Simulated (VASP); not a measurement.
# Si2N (P4_2/mnm) in VASP: further runs, part 2 of 2

VASP 6.6.1. The steps go on from the part before.

## 4. Relaxation of cell and atoms, PBE

This run uses another cell than the first one, of 18.88 Å³/atom.

Contents of INCAR:

```
PREC     = Accurate       # precision mode
ENCUT    = 600            # plane-wave cutoff, eV
EDIFF    = 1E-6           # SCF threshold, eV
ISMEAR   = 0              # smearing method
SIGMA    = 0.1            # smearing width, eV
LREAL    = F              # projectors in reciprocal space
LASPH    = T              # aspherical terms in the spheres
NELM     = 80             # most SCF steps
ALGO     = Normal         # electronic algorithm
ISIF     = 3              # what is computed and relaxed
LWAVE    = F              # write WAVECAR
LCHARG   = F              # write CHGCAR
GGA      = PE             # functional
IBRION   = 2              # ionic algorithm
NSW      = 80             # ionic steps
EDIFFG   = -0.01          # ionic threshold
```

Contents of KPOINTS:

```
Automatic mesh
0
Gamma
  6 6 14
```

Contents of POSCAR:

```
Si2N
1.0
    6.6370713778      0.0000000000      0.0000000000
    0.0000000000      6.6370713778      0.0000000000
    0.0000000000      0.0000000000      2.5720692743
Si N
4 2
Direct
    0.3549326499      0.3549326499      0.0000000000
    0.6450673501      0.6450673501      0.0000000000
    0.8549326499      0.1450673501      0.5000000000
    0.1450673501      0.8549326499      0.5000000000
    0.0000000000      0.0000000000      0.0000000000
    0.5000000000      0.5000000000      0.5000000000
```

Potentials or basis: VASP PAW PBE potentials, release 64 (Si, N).

On the command line:

```console
cat potpaw_PBE.64/Si/POTCAR potpaw_PBE.64/N/POTCAR > POTCAR
mpirun -np 1 vasp_std > vasp.out
```

OUTCAR:

```text
PREC = Accurate
   ENCUT = 600
   EDIFF = 1E-6
   ISMEAR = 0
   LREAL = F
   LASPH = T
   NELM = 80
   ISIF = 3
   GGA = PE
   IBRION = 2
   NSW = 80
   EDIFFG = -0.01

 ion  position               nearest neighbor table
   1  0.355  0.355  0.000-   6 1.87   6 1.87   2 2.72
   2  0.645  0.645  0.000-   6 1.87   6 1.87   1 2.72
   3  0.855  0.145  0.500-   5 1.87   5 1.87   4 2.72
   4  0.145  0.855  0.500-   5 1.87   5 1.87   3 2.72
   5  0.000  0.000  0.000-   3 1.87   4 1.87   3 1.87   4 1.87
   6  0.500  0.500  0.500-   1 1.87   2 1.87   1 1.87   2 1.87

  LATTYP: Found a simple tetragonal cell.
 ALAT       =     6.6370713778
 C/A-ratio  =     0.3875307538

  Lattice vectors:

 A1 = (   6.6370713778,   0.0000000000,   0.0000000000)
 A2 = (   0.0000000000,   6.6370713778,   0.0000000000)
 A3 = (   0.0000000000,   0.0000000000,   2.5720692743)

Analysis of symmetry for initial positions (statically):
=====================================================================
 Subroutine PRICEL returns:
 Original cell was already a primitive cell.

 Routine SETGRP: Setting up the symmetry group for a
 simple tetragonal supercell.

 Subroutine GETGRP returns: Found 16 space group operations
 (whereof  8 operations were pure point group operations)
 out of a pool of 16 trial point group operations.

The static configuration has the point symmetry D_2h.
 The point group associated with its full space group is D_4h.

Analysis of symmetry for dynamics (positions and initial velocities):
=====================================================================
 Subroutine PRICEL returns:
 Original cell was already a primitive cell.

 Routine SETGRP: Setting up the symmetry group for a
 simple tetragonal supercell.

 Subroutine GETGRP returns: Found 16 space group operations
 (whereof  8 operations were pure point group operations)
 out of a pool of 16 trial point group operations.

The dynamic configuration has the point symmetry D_2h.
 The point group associated with its full space group is D_4h.

 Subroutine INISYM returns: Found 16 space group operations
 (whereof  8 operations are pure point group operations),
 and found     1 'primitive' translations

----------------------------------------------------------------------------------------

                                     Primitive cell

  volume of cell :     113.3015

  direct lattice vectors                    reciprocal lattice vectors
     6.637071378  0.000000000  0.000000000     0.150668863  0.000000000  0.000000000
     0.000000000  6.637071378  0.000000000     0.000000000  0.150668863  0.000000000
     0.000000000  0.000000000  2.572069274     0.000000000  0.000000000  0.388792017

  length of vectors
     6.637071378  6.637071378  2.572069274     0.150668863  0.150668863  0.388792017

  position of ions in fractional coordinates (direct lattice)
     0.354932650  0.354932650  0.000000000
     0.645067350  0.645067350  0.000000000
     0.854932650  0.145067350  0.500000000
     0.145067350  0.854932650  0.500000000
     0.000000000  0.000000000  0.000000000
     0.500000000  0.500000000  0.500000000

  ion indices of the primitive-cell ions
   primitive index   ion index
[... 36 lines left out ...]
  0.166667  0.000000  0.000000      4.000000
  0.333333  0.000000  0.000000      4.000000
  0.500000  0.000000  0.000000      2.000000
  0.166667  0.166667  0.000000      4.000000
  0.333333  0.166667  0.000000      8.000000
[... 16 lines left out ...]
  0.333333  0.000000  0.142857      8.000000
  0.500000  0.000000  0.142857      4.000000
 [... further k-points ...]
   k-points           NKPTS =     80   k-points in BZ     NKDIM =     80   number of bands    NBANDS=     17
   number of dos      NEDOS =    301   number of ions     NIONS =      6
   total plane-waves  NPLWV =  69984
   dimension x,y,z NGX =    54 NGY =   54 NGZ =   24
   dimension x,y,z NGXF=   108 NGYF=  108 NGZF=   48
   ions per type =               4   2
   NGX,Y,Z   is equivalent  to a cutoff of  13.53, 13.53, 15.51 a.u.
   NGXF,Y,Z  is equivalent  to a cutoff of  27.05, 27.05, 31.02 a.u.
 SYSTEM =  unknown system
   PREC   = accura    normal or accurate (medium, high low for compatibility)
   ISTART =      0    job   : 0-new  1-cont  2-samecut
   ICHARG =      2    charge: 1-file 2-atom 10-const
   ISPIN  =      1    spin polarized calculation?
   LNONCOLLINEAR =      F non collinear calculations
   LSORBIT =      F    spin-orbit coupling
   LASPH  =      T    aspherical Exc in radial PAW
   ENCUT  =  600.0 eV  44.10 Ry    6.64 a.u.  13.26 13.26  5.14*2*pi/ulx,y,z
   NELM   =     80;   NELMIN=  2; NELMDL= -5     # of ELM steps
   EDIFF  = 0.1E-05   stopping-criterion for ELM
   LREAL  =      F    real-space projection
   EDIFFG = -.1E-01   stopping-criterion for IOM
   NSW    =     80    number of steps for IOM
   IBRION =      2    ionic relax: 0-MD 1-quasi-New 2-CG
   NFREE  =      1    steps in history (QN), initial steepest desc. (CG)
   ISIF   =      3    stress and relaxation
   ISYM   =      2    0-nonsym 1-usesym 2-fastsym
   POTIM  = 0.5000    time-step for ionic-motion
   TEBEG  =    0.0;   TEEND  =   0.0 temperature during run
   PSTRESS=    0.0 pullay stress
   NELECT =      26.0000    total number of electrons
   NUPDOWN=      -1.0000    fix difference up-down
   EMIN   =  10.00;   EMAX   =-10.00  energy-range for DOS
   EFERMI =   0.00;   METHOD = LEGACY
   ISMEAR =     0;   SIGMA  =   0.10  broadening in eV -4-tet -1-fermi 0-gaus
   EFERMI_NEDOS =   21; number of points for ismear=-14 and -15
   IALGO  =     38    algorithm
   IMIX   =      4    mixing-type and parameters
     AMIX     =   0.40;   BMIX     =  1.00
     AMIX_MAG =   1.60;   BMIX_MAG =  1.00
  volume/ion in A,a.u.               =      18.88       127.43
  Fermi-wavevector in a.u.,A,eV,Ry     =   1.002276  1.894027 13.667835  1.004558
  Thomas-Fermi vector in A             =   2.134753
   LORBIT       =      0    0 simple, 1 ext, 2 COOP (PROOUT), +10 PAW based schemes
   GGA     = PE    functional components
   LHFCALC =     F    Hartree Fock is set to
   AEXX    =    0.0000 exact exchange contribution
   IVDW    =     0    specifies the selected vdW correction
   LEPSILON=     F    determine dielectric tensor
   LRPA    =     F    only Hartree local field effects (RPA)
 conjugate gradient relaxation of ions
 non-spin polarized calculation
 Gauss-broadening in eV      SIGMA  =   0.10
  energy-cutoff  :      600.00
  volume of cell :      113.30
 maximum number of plane-waves:      3818
 NGX is ok and might be reduce to    54
   NGX = 27   NGY = 27   NGZ = 11

--------------------------------------- Ionic step        1  -------------------------------------------

 number of electron      26.0000001 magnetization

 Free energy of the ion-electron system (eV)
  ---------------------------------------------------
  ext. energy  EPLUGINS =         0.00000000
  ---------------------------------------------------
  free energy    TOTEN  =       -34.86140900 eV

  energy without entropy =      -34.85282202  energy(sigma->0) =      -34.85711551

------------------------ aborting loop because EDIFF is reached ----------------------------------------

  FORCE on cell =-STRESS in cart. coord.  units (eV):
  Direction    XX          YY          ZZ          XY          YZ          ZX
  --------------------------------------------------------------------------------------
  -------------------------------------------------------------------------------------
  Total        0.0996982      0.0996982     -0.8681443      0.0000000      0.0000000      0.0000000
  in kB        1.4098149      1.4098149    -12.2762826      0.0000000      0.0000000      0.0000000
  external PRESSURE =      -3.1522176 kB  Pullay stress =       0.0000000 kB
[... 147 lines left out ...]
--------------------------------------- Ionic step        5  -------------------------------------------

 number of electron      26.0000001 magnetization

 E-fermi :   4.5442     XC(G=0):  -8.9662

 val. band max:        4.5274724190   @ k =   0.3333   0.0000   0.1429
 cond. band min:       4.5484556985   @ k =   0.1667   0.0000   0.3571
 fundamental gap:      0.0209832795
 Fermi energy:         4.5442103540

 k-point     1 :       0.0000    0.0000    0.0000
  band No.  band energies     occupation
      1     -14.0904      2.00000
      2     -13.9821      2.00000
      3      -6.3617      2.00000
      4      -6.3617      2.00000
      5      -2.1754      2.00000
      6      -1.7050      2.00000
[... 550 lines left out ...]
--------------------------------------- Ionic step        7  -------------------------------------------

 number of electron      26.0000002 magnetization

 Free energy of the ion-electron system (eV)
  ---------------------------------------------------
  ext. energy  EPLUGINS =         0.00000000
  ---------------------------------------------------
  free energy    TOTEN  =       -34.86431685 eV

  energy without entropy =      -34.85668305  energy(sigma->0) =      -34.86049995

 E-fermi :   4.4866     XC(G=0):  -8.9279

 val. band max:        4.4620940278   @ k =   0.3333   0.0000   0.1429
 cond. band min:       4.4962219361   @ k =   0.5000   0.3333   0.2143
 fundamental gap:      0.0341279083
 Fermi energy:         4.4866324635

 k-point     1 :       0.0000    0.0000    0.0000
  band No.  band energies     occupation
      1     -14.1635      2.00000
      2     -14.0598      2.00000
      3      -6.4292      2.00000
      4      -6.4292      2.00000
      5      -2.2222      2.00000
      6      -1.7643      2.00000
[... 504 lines left out ...]
  FREE ENERGIE OF THE ION-ELECTRON SYSTEM (eV)
  ---------------------------------------------------
  free  energy   TOTEN  =       -34.8643168550 eV

  energy  without entropy=      -34.8566830474  energy(sigma->0) =      -34.86049995

 reached required accuracy - stopping structural energy minimisation
```

Wall time 12 min (1 thread of Intel Xeon Platinum 8259CL at 2.50GHz (Skylake/Cascade Lake), shared host); peak memory 0.36 GiB.

Results:

* Free energy: -34.8643 eV
* Relaxed volume: 19.00 Å³/atom
* Relaxed cell: a = 6.674 Å, b = 6.674 Å, c = 2.560 Å, α = 90.00°, β = 90.00°, γ = 90.00°
* Space group after relaxing (to 0.1 Å): P4_2/mnm (No. 136)
* Energy gained by relaxing: 0.5 meV/atom
* Ionic steps: 7
* Pressure after relaxing: 0.0 GPa
* Largest force after relaxing: 0.007 eV/Å
* Band gap on the k mesh: zero (bands 13 and 14 overlap by 2.33 eV)

Forces in eV/Å, atoms in the order of the input:
```
Si   0.005  0.005  0.000
Si  -0.005 -0.005  0.000
Si   0.005 -0.005  0.000
Si  -0.005  0.005  0.000
N    0.000  0.000  0.000
N    0.000  0.000  0.000
```

The path:
```tsv
step	energy change (eV)	largest force (eV/Å)	pressure (GPa)	volume (Å³)
1	0.0000	0.0106	-0.32	113.30
2	-0.0016	0.0166	0.41	112.69
3	-0.0021	0.0077	0.17	112.89
4	-0.0023	0.0348	0.04	113.15
5	-0.0023	0.0373	0.03	113.17
6	-0.0025	0.0300	0.02	113.38
7	-0.0029	0.0073	0.00	114.01
```

Final structure:
```
CELL_PARAMETERS angstrom
6.67394 0.00000 0.00000
0.00000 6.67394 0.00000
0.00000 0.00000 2.55970
ATOMIC_POSITIONS crystal
Si 0.35553 0.35553 0.00000
Si 0.64447 0.64447 0.00000
Si 0.85553 0.14447 0.50000
Si 0.14447 0.85553 0.50000
N 0.00000 0.00000 0.00000
N 0.50000 0.50000 0.50000
```

## 5. Summary

| task | cell | k mesh | cutoff (eV) | gap on the mesh (eV) | pressure (GPa) | relaxed volume (Å³/atom) | largest force (eV/Å) |
| --- | --- | --- | --- | --- | --- | --- | --- |
| single point | a = 6.688, b = 6.688, c = 2.559 Å, 6 atoms, atomic positions A | 6 × 6 × 14 | 520 | none | 0.0 | - | 0.03 |
| relaxation of cell and atoms | relaxed from a = 4.215, b = 4.215, c = 2.569 Å, 6 atoms, atomic positions B | 6 × 6 × 8 | 600 | none | -0.3 | 15.58 | - |
| relaxation of cell and atoms | relaxed from a = 6.637, b = 6.637, c = 2.572 Å, 6 atoms, atomic positions C | 6 × 6 × 14 | 600 | none | 0.0 | 19.00 | 0.01 |

Alike in all rows: level PBE; potentials or basis VASP PAW PBE potentials, release 64 (Si, N); no spin polarisation; smearing gaussian 0.1 eV.

Caveats: the volume moved by over 15 % at a fixed basis, so the end points are rough (at least some runs).

Total energies depend on the potentials used, so only differences within one code and one set of settings carry meaning.

The gap in the log of VASP goes by the Fermi energy; the results here count the filled bands.